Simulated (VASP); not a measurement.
A run of VASP 6.6.1 is set up as follows.

The input INCAR:

```
ALGO = Normal ; EDIFF = 1E-6
ENCUT = 520 ; GGA = PE
ISIF = 2 ; ISMEAR = 0
IVDW = 12 ; LASPH = True
LCHARG = False ; LREAL = False
LWAVE = False ; NBANDS = 22
NELM = 80 ; PREC = Accurate
SIGMA = 0.15
```

The input KPOINTS:

```
k-points
0
Gamma
  10 10 10
```

The input POSCAR:

```
InSb3
1.0
    4.5439805049      0.0000000000      0.0000000000
    0.0000000000      4.5439805049      0.0000000000
    0.0000000000      0.0000000000      4.9226455469
In Sb
1 3
Direct
    0.0000000000      0.0000000000      0.0000000000
    0.5000000000      0.0000000000      0.5000000000
    0.0000000000      0.5000000000      0.5000000000
    0.5000000000      0.5000000000      0.0000000000
```

Potentials or basis: VASP PAW PBE potentials, release 64 (In_d, Sb).

Run with:

```sh
$ cat potpaw_PBE.64/In_d/POTCAR potpaw_PBE.64/Sb/POTCAR > POTCAR
$ mpirun -np 1 vasp_std > vasp.out
```

**Question.** Estimate the pressure.

**Answer.** 2.7 GPa.

**Question.** Predict the band gap on the k mesh.

**Answer.** Zero (bands 14 and 15 overlap by 4.61 eV).

Stress tensor (GPa, compression positive):
```
2.72 0.00 0.00
0.00 2.72 0.00
0.00 0.00 2.57
```

Caveat: the cell differs from its parent crystal (strain -0.040 along x and y, +0.040 along z); spin-orbit coupling is left out, which moves the levels of the heavy elements.

Cost: the PBE+D3(BJ) single point behind this (4 atoms in its input) took 3.4 min of wall time on one MPI rank of Intel Xeon 6975P-C (Granite Rapids). The host was shared, so the time is rough.
